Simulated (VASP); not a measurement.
A run of VASP 6.6.1:

The input POSCAR:

```
LiGeO4
1.0
    4.4907870000      2.8250020000      0.0000000000
    4.4907870000     -2.8250020000      0.0000000000
    0.1797010000      0.0000000000     -4.4936290000
Li Ge O
2 2 8
Direct
    0.2590000000      0.2590000000      0.5142000000
    0.7410000000      0.7410000000      0.4858000000
    0.7716000000      0.2284000000      0.0000000000
    0.2284000000      0.7716000000      0.0000000000
    0.3953000000      0.9055000000      0.6988000000
    0.0945000000      0.6047000000      0.3012000000
    0.6047000000      0.0945000000      0.3012000000
    0.9055000000      0.3953000000      0.6988000000
    0.1141000000      0.1141000000      0.2209000000
    0.8859000000      0.8859000000      0.7791000000
    0.4023000000      0.4023000000      0.8025000000
    0.5977000000      0.5977000000      0.1975000000
```

INCAR.step1

```
PREC = Accurate ; ENCUT = 520
ISMEAR = -1 ; SIGMA = 0.1
LREAL = False ; LASPH = True
NELM = 60 ; NBANDS = 53
GGA = PE ; ALGO = Normal
EDIFF = 1E-4 ; LWAVE = True
LCHARG = False
```

File INCAR.step2:

```
PREC = Accurate ; ENCUT = 520
EDIFF = 1E-6 ; ISMEAR = -1
SIGMA = 0.1 ; LREAL = False
LASPH = True ; NELM = 60
ALGO = Normal ; ISIF = 2
LWAVE = False ; LCHARG = False
METAGGA = R2SCAN ; LMIXTAU = True
NBANDS = 53 ; ISTART = 1
```

Contents of KPOINTS:

```
regular mesh
0
Gamma
  5 5 5
```

Potentials or basis: VASP PAW PBE potentials, release 64 (Li_sv, Ge_d, O).

Run with:

```console
$ cat potpaw_PBE.64/Li_sv/POTCAR potpaw_PBE.64/Ge_d/POTCAR potpaw_PBE.64/O/POTCAR > POTCAR
$ cp INCAR.step1 INCAR
$ mpirun -np 1 vasp_std > vasp.out
$ cp INCAR.step2 INCAR
$ mpirun -np 1 vasp_std > vasp.out
```

Hardware: 1 thread of Intel Xeon 8481C (shared host).

How long does it take, and how much memory?

It took 19 min on 1 thread of Intel Xeon 8481C (shared host), peak memory 0.36 GiB. Counts: k points 39.
